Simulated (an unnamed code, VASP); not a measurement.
**One calculation of RbCl, two programs**

```
CELL_PARAMETERS angstrom
0.00000 3.30573 3.30573
3.30573 0.00000 3.30573
3.30573 3.30573 0.00000
ATOMIC_POSITIONS crystal
Rb 0.00000 0.00000 0.00000
Cl 0.50000 0.50000 0.50000
```

Alike in both runs: task single point; functional PBE0; k mesh 4 × 4 × 4; no spin polarisation.

|  | VASP | unnamed code |
| --- | --- | --- |
| version | VASP 6.6.1 | unnamed code |
| potentials or method | VASP PAW PBE potentials, release 64 (Rb_sv, Cl) | plane waves, PAW |
| plane-wave cutoff (eV) | 400 | 420 |
| occupations | gaussian, width 0.01 eV | fixed |
| valence electrons in the cell | 16 | 16 |

|  | VASP | unnamed code | unnamed code less VASP |
| --- | --- | --- | --- |
| gap on the k mesh at the Fermi level (eV) | 7.00 | 6.99 | -0.010 |
| pressure (GPa) | 0.3 | 0.3 | +0.03 |

The unnamed code's warnings: stress exchange threshold loose, stress scf threshold loose.

Run times:

- unnamed code: 15 s of wall time on 2 threads (processor not recorded), started by `dft run input.yaml --threads 2 --pin off --max-ram 2211MiB --backend cpu --events-out ev --progress --plain --runs-dir out`.

Each run was timed once on a shared host, so it is rough. A time includes anything else that the run computed. The unnamed code was a development build. These times show the scale of the cost.
